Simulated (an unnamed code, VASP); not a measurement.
## One calculation of Al2O3, two programs

```
Al O
1.0
     1.50361    0.86811    5.78282
    -1.50361    0.86811    5.78282
     0.00000   -1.73622    5.78282
Al O
2 3
Direct
  0.81103 0.81103 0.81103
  0.30677 0.30677 0.30677
  0.97183 0.97183 0.97183
  0.41788 0.41788 0.41788
  0.19348 0.19348 0.19348
```

Alike in both runs: task single point; functional PBE; k mesh 9 × 9 × 9; occupations gaussian, width 0.05 eV; no spin polarisation.

|  | VASP | unnamed code |
| --- | --- | --- |
| version | VASP 6.6.1 | unnamed code |
| potentials or method | VASP PAW PBE potentials, release 64 (Al, O), cutoff 600 eV | scalar-relativistic, plane waves, PAW |
| valence electrons in the cell | 24 | 24 |

|  | VASP | unnamed code | unnamed code less VASP |
| --- | --- | --- | --- |
| gap on the k mesh at the Fermi level (eV) | 4.27 | 4.27 | +0.003 |
| least direct gap on the mesh (eV) | 4.27 | 4.27 | +0.003 |
| pressure (GPa) | 6.1 | 6.3 | +0.27 |
| traceless stress, the component that is largest in VASP (GPa) | -2.30 | -2.26 | +0.039 |
| rms of the force components (eV/Å) | 0.482 | 0.482 | +0.0004 |

Atom by atom the forces differ by 0.001 eV/Å (rms over components). With one functional, cell and mesh, what is left measures potentials, basis and numerics.

Cost of the runs:

- unnamed code: 11 s of wall time on 1 thread of an Intel Xeon Platinum 8259CL (Skylake/Cascade Lake), started by `dft run input.yaml --threads 1 --pin off --max-ram 2048MiB --backend cpu --events-out ev --progress --plain --runs-dir out`.

Each time is that of a single run on a host shared with other jobs, which can slow it. A run may also have computed things that aren't shown. The unnamed code was a development build.
